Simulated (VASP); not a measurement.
Input of a VASP 6.6.1 run:

File INCAR:

```
PREC = Accurate
ENCUT = 500
EDIFF = 1E-6
ISMEAR = 0
SIGMA = 0.15
LREAL = F
LASPH = T
NELM = 120
ALGO = Normal
ISIF = 2
LWAVE = F
LCHARG = F
GGA = PE
NBANDS = 34
GGA_COMPAT = F
```

The input KPOINTS:

```
Automatic mesh
0
Gamma
  12 12 6
```

POSCAR

```
InSe2
1.0
    4.0401835333      0.0000000000      0.0000000000
    0.0000000000      4.0401835333      0.0000000000
    0.0000000000      0.0000000000      8.4318630339
In Se
2 4
Direct
    0.0000000000      0.5000000000      0.7035891433
    0.5000000000      0.0000000000      0.2964108567
    0.0000000000      0.5000000000      0.3657763741
    0.5000000000      0.0000000000      0.6342236259
    0.0000000000      0.0000000000      0.0000000000
    0.5000000000      0.5000000000      0.0000000000
```

Potentials or basis: VASP PAW PBE potentials, release 64 (In_d, Se).

Launch:

```sh
$ cat potpaw_PBE.64/In_d/POTCAR potpaw_PBE.64/Se/POTCAR > POTCAR
$ mpirun -np 1 vasp_std > vasp.out
```

Question: What does it give for the largest force?

Answer: 0.361 eV/Å.

Question: What does it give for the band gap on the k mesh?

Answer: Zero (bands 25 and 26 overlap by 2.10 eV).

Stress tensor (GPa, compression positive):
```
-1.84  0.00  0.00
 0.00 -1.84  0.00
 0.00  0.00  6.13
```

Caveat: the stress differs along the axes, from -2 to 6 GPa; spin-orbit coupling is left out, which moves the levels of the heavy elements.

Time and hardware: the PBE single point behind this (6 atoms in its input) needed 7.7 min of wall time on one MPI rank of virtual AMD Turin. The host was shared with other jobs.
